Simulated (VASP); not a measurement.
# HfVF6 (Fm-3m) in VASP: single point with LDA

Aim: the single point of HfVF6 with LDA.

Program: VASP 6.6.1. These are calculated values, not measurements. Logs are shortened: lines on timing, memory, paths and dates and some standing lists are left out, and cuts for length are marked.

## 1. The cell of the first run

It takes space group Fm-3m (No. 225, cubic). Conventional cell: a = 8.042 Å, b = 8.042 Å, c = 8.042 Å, α = 90.00°, β = 90.00°, γ = 90.00°. Within 2.6 Å of Hf (site symmetry m-3m) lie 6 F at 1.97 Å. V (site symmetry m-3m) has 6 F at 2.05 Å within 2.7 Å. F (site symmetry 4mm) has 1 Hf at 1.97 Å and 1 V at 2.05 Å within 2.6 Å.

## 2. Single point, LDA, collinear spin, ferromagnetic start

File INCAR:

```
  PREC = Accurate
  ENCUT = 600
  EDIFF = 1E-6
  ISMEAR = 0
  SIGMA = 0.05
  LREAL = F
  LASPH = T
  NELM = 200
  ALGO = Normal
  ISIF = 2
  LWAVE = F
  LCHARG = F
  ISPIN = 2
  MAGMOM = 0.02 2.24 0.01 0.01 0.01 0.01 0.01 0.01
  LORBIT = 11
  LMAXMIX = 4
  GGA = CA
  NBANDS = 46
  GGA_COMPAT = F
```

File KPOINTS:

```
regular mesh
0
Gamma
  6 6 6
```

File POSCAR:

```
HfVF6
1.0
    0.0000000000      4.0210000000      4.0210000000
    4.0210000000      0.0000000000      4.0210000000
    4.0210000000      4.0210000000      0.0000000000
Hf V F
1 1 6
Direct
    0.0000000000      0.0000000000      0.0000000000
    0.5000000000      0.5000000000      0.5000000000
    0.2449100000      0.2449100000      0.7550900000
    0.7550900000      0.7550900000      0.2449100000
    0.7550900000      0.2449100000      0.2449100000
    0.2449100000      0.7550900000      0.7550900000
    0.2449100000      0.7550900000      0.2449100000
    0.7550900000      0.2449100000      0.7550900000
```

Potentials or basis: VASP PAW LDA potentials, release 64 (Hf_pv, V_sv, F).

Launch:

```
cat potpaw_LDA.64/Hf_pv/POTCAR potpaw_LDA.64/V_sv/POTCAR potpaw_LDA.64/F/POTCAR > POTCAR
mpirun -np 1 vasp_std > vasp.out
```

OUTCAR:

```text
PREC = Accurate
   ENCUT = 600
   EDIFF = 1E-6
   ISMEAR = 0
   LREAL = F
   LASPH = T
   NELM = 200
   ISIF = 2
   ISPIN = 2
   LORBIT = 11
   GGA = CA

 ion  position               nearest neighbor table
   1  0.000  0.000  0.000-   3 1.97   4 1.97   5 1.97   6 1.97   7 1.97   8 1.97
   2  0.500  0.500  0.500-   3 2.05   4 2.05   5 2.05   6 2.05   7 2.05   8 2.05
   3  0.245  0.245  0.755-   1 1.97   2 2.05
   4  0.755  0.755  0.245-   1 1.97   2 2.05
   5  0.755  0.245  0.245-   1 1.97   2 2.05
   6  0.245  0.755  0.755-   1 1.97   2 2.05
   7  0.245  0.755  0.245-   1 1.97   2 2.05
   8  0.755  0.245  0.755-   1 1.97   2 2.05

  LATTYP: Found a face centered cubic cell.
 ALAT       =     8.0420000000

  Lattice vectors:

 A1 = (   0.0000000000,   4.0210000000,   4.0210000000)
 A2 = (   4.0210000000,   0.0000000000,   4.0210000000)
 A3 = (   4.0210000000,   4.0210000000,   0.0000000000)

Analysis of symmetry for initial positions (statically):
=====================================================================
 Subroutine PRICEL returns:
 Original cell was already a primitive cell.

 Routine SETGRP: Setting up the symmetry group for a
 face centered cubic supercell.

 Subroutine GETGRP returns: Found 48 space group operations
 (whereof 48 operations were pure point group operations)
 out of a pool of 48 trial point group operations.

The static configuration has the point symmetry O_h .

Analysis of symmetry for dynamics (positions and initial velocities):
=====================================================================
 Subroutine PRICEL returns:
 Original cell was already a primitive cell.

 Routine SETGRP: Setting up the symmetry group for a
 face centered cubic supercell.

 Subroutine GETGRP returns: Found 48 space group operations
 (whereof 48 operations were pure point group operations)
 out of a pool of 48 trial point group operations.

The dynamic configuration has the point symmetry O_h .

Analysis of structural, dynamic, and magnetic symmetry:
=====================================================================
 Subroutine PRICEL returns:
 Original cell was already a primitive cell.

 Routine SETGRP: Setting up the symmetry group for a
 face centered cubic supercell.

 Subroutine GETGRP returns: Found 48 space group operations
 (whereof 48 operations were pure point group operations)
 out of a pool of 48 trial point group operations.

The overall configuration has the point symmetry O_h .

 Subroutine INISYM returns: Found 48 space group operations
 (whereof 48 operations are pure point group operations),
 and found     1 'primitive' translations

----------------------------------------------------------------------------------------

                                     Primitive cell

  volume of cell :     130.0266

  direct lattice vectors                    reciprocal lattice vectors
     0.000000000  4.021000000  4.021000000    -0.124347177  0.124347177  0.124347177
     4.021000000  0.000000000  4.021000000     0.124347177 -0.124347177  0.124347177
     4.021000000  4.021000000  0.000000000     0.124347177  0.124347177 -0.124347177

  length of vectors
     5.686552734  5.686552734  5.686552734     0.215375629  0.215375629  0.215375629

  position of ions in fractional coordinates (direct lattice)
     0.000000000  0.000000000  0.000000000
     0.500000000  0.500000000  0.500000000
     0.244910000  0.244910000  0.755090000
     0.755090000  0.755090000  0.244910000
     0.755090000  0.244910000  0.244910000
     0.244910000  0.755090000  0.755090000
     0.244910000  0.755090000  0.244910000
     0.755090000  0.244910000  0.755090000

  ion indices of the primitive-cell ions
   primitive index   ion index
                 1           1
                 2           2
                 3           3
                 4           4
                 5           5
                 6           6
                 7           7
                 8           8

----------------------------------------------------------------------------------------
[... 45 lines left out ...]
   total plane-waves  NPLWV = 110592
   dimension x,y,z NGX =    48 NGY =   48 NGZ =   48
   dimension x,y,z NGXF=    96 NGYF=   96 NGZF=   96
   ions per type =               1   1   6
   NGX,Y,Z   is equivalent  to a cutoff of  14.03, 14.03, 14.03 a.u.
   NGXF,Y,Z  is equivalent  to a cutoff of  28.07, 28.07, 28.07 a.u.
 SYSTEM =  unknown system
   PREC   = accura    normal or accurate (medium, high low for compatibility)
   ISTART =      0    job   : 0-new  1-cont  2-samecut
   ICHARG =      2    charge: 1-file 2-atom 10-const
   ISPIN  =      2    spin polarized calculation?
   LNONCOLLINEAR =      F non collinear calculations
   LSORBIT =      F    spin-orbit coupling
   LASPH  =      T    aspherical Exc in radial PAW
   ENCUT  =  600.0 eV  44.10 Ry    6.64 a.u.  11.36 11.36 11.36*2*pi/ulx,y,z
   NELM   =    200;   NELMIN=  2; NELMDL= -5     # of ELM steps
   EDIFF  = 0.1E-05   stopping-criterion for ELM
   LREAL  =      F    real-space projection
   EDIFFG = 0.1E-04   stopping-criterion for IOM
   NSW    =      0    number of steps for IOM
   IBRION =     -1    ionic relax: 0-MD 1-quasi-New 2-CG
   NFREE  =      0    steps in history (QN), initial steepest desc. (CG)
   ISIF   =      2    stress and relaxation
   ISYM   =      2    0-nonsym 1-usesym 2-fastsym
   POTIM  = 0.5000    time-step for ionic-motion
   TEBEG  =    0.0;   TEEND  =   0.0 temperature during run
   PSTRESS=    0.0 pullay stress
   NELECT =      65.0000    total number of electrons
   NUPDOWN=      -1.0000    fix difference up-down
   EMIN   =  10.00;   EMAX   =-10.00  energy-range for DOS
   EFERMI =   0.00;   METHOD = LEGACY
   ISMEAR =     0;   SIGMA  =   0.05  broadening in eV -4-tet -1-fermi 0-gaus
   EFERMI_NEDOS =   21; number of points for ismear=-14 and -15
   IALGO  =     38    algorithm
   IMIX   =      4    mixing-type and parameters
     AMIX     =   0.40;   BMIX     =  1.00
     AMIX_MAG =   1.60;   BMIX_MAG =  1.00
  volume/ion in A,a.u.               =      16.25       109.68
  Fermi-wavevector in a.u.,A,eV,Ry     =   1.299277  2.455278 22.968290  1.688122
  Thomas-Fermi vector in A             =   2.430552
   LORBIT       =     11    0 simple, 1 ext, 2 COOP (PROOUT), +10 PAW based schemes
   GGA     = CA    functional components
   LHFCALC =     F    Hartree Fock is set to
   AEXX    =    0.0000 exact exchange contribution
   IVDW    =     0    specifies the selected vdW correction
   LEPSILON=     F    determine dielectric tensor
   LRPA    =     F    only Hartree local field effects (RPA)
 spin polarized calculation
 Gauss-broadening in eV      SIGMA  =   0.05
  energy-cutoff  :      600.00
  volume of cell :      130.03
 maximum number of plane-waves:      4361
 NGX is ok and might be reduce to    48

 number of electron      65.0000039 magnetization       3.0000017

 Free energy of the ion-electron system (eV)
  ---------------------------------------------------
  ext. energy  EPLUGINS =         0.00000000
  ---------------------------------------------------
  free energy    TOTEN  =       -60.70084371 eV

  energy without entropy =      -60.70084371  energy(sigma->0) =      -60.70084371

 E-fermi :   2.5853     XC(G=0):  -8.9748

 val. band max:        2.2560970145   @ k =  -0.3333   0.5000   0.1667
 cond. band min:       3.5369813309   @ k =   0.0000   0.0000   0.0000
 fundamental gap:      1.2808843164
 Fermi energy:         2.5853426675

 spin component 1

 k-point     1 :       0.0000    0.0000    0.0000
  band No.  band energies     occupation
      1     -62.1520      1.00000
      2     -36.4943      1.00000
      3     -36.4943      1.00000
      4     -36.4943      1.00000
      5     -31.1151      1.00000
      6     -31.1151      1.00000
[... 741 lines left out ...]
     43       7.8150      0.00000
     44       9.3576      0.00000
 Fermi energy:         2.5853426675

 spin component 2

 k-point     1 :       0.0000    0.0000    0.0000
  band No.  band energies     occupation
      1     -59.7294      1.00000
      2     -34.1501      1.00000
      3     -34.1501      1.00000
      4     -34.1501      1.00000
      5     -31.0731      1.00000
      6     -31.0731      1.00000
[... 741 lines left out ...]
     43       7.9990      0.00000
     44       9.4862      0.00000
 [bands above 44 left out]

------------------------ aborting loop because EDIFF is reached ----------------------------------------

  FORCE on cell =-STRESS in cart. coord.  units (eV):
  Direction    XX          YY          ZZ          XY          YZ          ZX
  --------------------------------------------------------------------------------------
  -------------------------------------------------------------------------------------
  Total       -1.6465490     -1.6465490     -1.6465490      0.0000000      0.0000000     -0.0000000
  in kB      -20.2886445    -20.2886445    -20.2886445      0.0000000      0.0000000     -0.0000000
  external PRESSURE =     -20.2886445 kB  Pullay stress =       0.0000000 kB

 VOLUME and BASIS-vectors are now :
 -----------------------------------------------------------------------------
  energy-cutoff  :      600.00
  volume of cell :      130.03
      direct lattice vectors                 reciprocal lattice vectors
     0.000000000  4.021000000  4.021000000    -0.124347177  0.124347177  0.124347177
     4.021000000  0.000000000  4.021000000     0.124347177 -0.124347177  0.124347177
     4.021000000  4.021000000  0.000000000     0.124347177  0.124347177 -0.124347177

 POSITION                                       TOTAL-FORCE (eV/Angst)
 -----------------------------------------------------------------------------------
      0.00000      0.00000      0.00000        -0.000000      0.000000      0.000000
      4.02100      4.02100      4.02100         0.000000     -0.000000      0.000000
      4.02100      4.02100      1.96957         0.000000      0.000000      0.573562
      4.02100      4.02100      6.07243         0.000000      0.000000     -0.573562
      1.96957      4.02100      4.02100         0.573562      0.000000      0.000000
      6.07243      4.02100      4.02100        -0.573562      0.000000      0.000000
      4.02100      1.96957      4.02100         0.000000      0.573562      0.000000
      4.02100      6.07243      4.02100         0.000000     -0.573562      0.000000
 -----------------------------------------------------------------------------------
    total drift:                                0.000000      0.000000      0.000000

  FREE ENERGIE OF THE ION-ELECTRON SYSTEM (eV)
  ---------------------------------------------------
  free  energy   TOTEN  =       -60.7008437098 eV

  energy  without entropy=      -60.7008437098  energy(sigma->0) =      -60.70084371

 total charge

# of ion       s       p       d       tot
------------------------------------------
    1        0.323   6.752   1.577   8.651
    2        2.133   6.118   3.099  11.350
    3        1.722   4.378   0.000   6.100
    4        1.722   4.378   0.000   6.100
    5        1.722   4.378   0.000   6.100
    6        1.722   4.378   0.000   6.100
    7        1.722   4.378   0.000   6.100
    8        1.722   4.378   0.000   6.100
--------------------------------------------------
tot         12.790  39.137   4.675  56.603

 magnetization (x)

# of ion       s       p       d       tot
------------------------------------------
    1       -0.001  -0.002   0.077   0.075
    2        0.009   0.009   2.585   2.603
    3       -0.001   0.005   0.000   0.004
    4       -0.001   0.005   0.000   0.004
    5       -0.001   0.005   0.000   0.004
    6       -0.001   0.005   0.000   0.004
    7       -0.001   0.005   0.000   0.004
    8       -0.001   0.005   0.000   0.004
--------------------------------------------------
tot          0.002   0.036   2.662   2.701
```

Run time: 4.1 min. Hardware: 1 thread of Intel Xeon (Emerald Rapids), shared host; peak memory 0.39 GiB.

What came out:

| Quantity | Value |
| --- | --- |
| Free energy | -60.7008 eV |
| Pressure | -2.0 GPa |
| Largest force | 0.574 eV/Å |
| Band gap on the k mesh | 1.28 eV (least direct gap 1.34 eV) |
| Net moment | 3.00 μB per cell |
| Site moments | Hf +0.07; V +2.60; F +0.00 μB |
| Valence electrons inside the program's atomic spheres | Hf 8.65; V 11.35; F 6.10 |

Forces on the atoms (eV/Å):
```
Hf   0.000  0.000  0.000
V    0.000  0.000  0.000
F    0.000  0.000  0.574
F    0.000  0.000 -0.574
F    0.574  0.000  0.000
F   -0.574  0.000  0.000
F    0.000  0.574  0.000
F    0.000 -0.574  0.000
```

Levels at points of the mesh, in eV from the valence-band top:
Spin up:
```csv
k point,band 32,band 33,band 34,band 35,band 36,band 37
"(0.00, 0.00, 0.00)",-0.43,-0.43,-0.43,1.33,1.33,1.40
"(0.50, 0.00, 0.00)",-0.08,-0.05,-0.05,1.85,1.85,2.08
"(0.50, 0.50, 0.00)",-0.40,0.00,0.00,1.35,1.45,2.29
```
Spin down:
```tsv
k point	band 27	band 28	band 29	band 30	band 31	band 32	band 33	band 34	band 35	band 36
(0.00, 0.00, 0.00)	-6.62	-6.62	-6.02	-6.02	-6.02	1.28	1.28	1.28	1.53	2.73
(0.50, 0.00, 0.00)	-6.53	-6.40	-6.38	-6.38	-6.26	2.16	2.23	2.26	2.26	2.27
(0.50, 0.50, 0.00)	-6.86	-6.74	-6.60	-6.60	-6.03	1.34	2.29	2.29	2.37	2.37
```

Caveat: spin-orbit coupling is left out, which moves the levels of the heavy elements.
